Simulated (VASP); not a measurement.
Input of a VASP 6.6.1 run:

File INCAR:

```
ALGO = Normal
EDIFF = 1E-6
ENCUT = 500
GGA = PE
GGA_COMPAT = False
ISIF = 2
ISMEAR = 0
LASPH = True
LCHARG = True
LELF = True
LREAL = False
LVHAR = True
LWAVE = False
NBANDS = 18
NELM = 120
PREC = Accurate
SIGMA = 0.2
```

Contents of KPOINTS:

```
k-points
0
Gamma
  5 5 5
```

Contents of POSCAR:

```
GaAs2
1.0
    4.5377939953      0.0000000000      0.0000000000
   -2.2688969976      3.9298448771      0.0000000000
    0.0000000000      0.0000000000      3.7962625533
Ga As
1 2
Direct
    0.0000000000      0.0000000000      0.0000000000
    0.3333333333      0.6666666667      0.5000000000
    0.6666666667      0.3333333333      0.5000000000
```

Potentials or basis: VASP PAW PBE potentials, release 64 (Ga_d, As).

The run is started by

```sh
$ cat potpaw_PBE.64/Ga_d/POTCAR potpaw_PBE.64/As/POTCAR > POTCAR
$ mpirun -np 1 vasp_std > vasp.out
```

(1) What does it give for the pressure?

(2) Estimate the band gap on the k mesh.

Answers

(1) -0.3 GPa.

(2) zero (an odd number of electrons rules out a gap without spin polarisation).

Caveat: an odd number of electrons without spin polarisation forces a metal; a magnetic or distorted state may lie lower.

The PBE single point behind this (3 atoms in its input) needed 19 s of wall time on one MPI rank of Intel Xeon 8259CL. The host was shared, so the time is rough.
